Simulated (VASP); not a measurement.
BeS3: relaxation of cell and atoms with PBE

Crystal: BeS3.

```
CELL_PARAMETERS angstrom
0.00000 3.04948 3.04948
3.04948 0.00000 3.04948
3.04948 3.04948 0.00000
ATOMIC_POSITIONS crystal
Be 0.00000 0.00000 0.00000
S 0.50000 0.50000 0.50000
S 0.25000 0.25000 0.25000
S 0.75000 0.75000 0.75000
```

```yaml
Program: VASP 6.6.1
Task: relaxation of cell and atoms
Functional: PBE
Potentials_or_basis: VASP PAW PBE potentials, release 64 (Be, S)
Cutoff: 600 eV
k_mesh: 6 × 6 × 6
Occupations: gaussian, width 0.1 eV
Spin: no spin polarisation
Dipole_correction: no
Further_INCAR_settings: ALGO = Normal; EDIFF = 1e-07; IBRION = 2; EDIFFG = -0.04; NSW = 90; ISIF = 3
```

```json
{
 "Relaxed volume": "14.05 Å³/atom",
 "Relaxed cell": "a = 4.300 Å, b = 4.300 Å, c = 4.300 Å, α = 60.00°, β = 60.00°, γ = 60.00°",
 "Space group after relaxing (to 0.1 Å)": "Fm-3m (No. 225)",
 "Energy gained by relaxing": "0.3 meV/atom",
 "Ionic steps": "2",
 "Pressure after relaxing": "0.0 GPa",
 "Band gap on the k mesh": "zero (bands 10 and 11 overlap by 1.74 eV)"
}
```

The path:
```tsv
step	energy change (eV)	largest force (eV/Å)	pressure (GPa)	volume (Å³)
1	0.0000	0.0000	-0.71	56.72
2	-0.0011	0.0000	0.00	56.20
```

Final structure:
```
CELL_PARAMETERS angstrom
0.00000 3.04029 3.04029
3.04029 0.00000 3.04029
3.04029 3.04029 0.00000
ATOMIC_POSITIONS crystal
Be 0.00000 0.00000 0.00000
S 0.50000 0.50000 0.50000
S 0.25000 0.25000 0.25000
S 0.75000 0.75000 0.75000
```

Levels at points of the mesh, in eV from the Fermi level:
| k point | band 8 | band 9 | band 10 | band 11 | band 12 | band 13 |
| --- | --- | --- | --- | --- | --- | --- |
| (0.00, 0.00, 0.00) | -4.27 | -4.27 | -1.08 | -1.08 | -1.08 | 2.15 |
| (0.50, 0.00, 0.00) | -3.92 | -1.29 | 0.61 | 0.96 | 0.96 | 3.95 |
| (0.50, 0.50, 0.00) | -0.33 | -0.33 | 0.66 | 0.95 | 0.95 | 2.97 |

Run time: 38 s on 1 thread of Intel Xeon 8259CL, with other jobs on the host, peak memory 0.2 GiB.
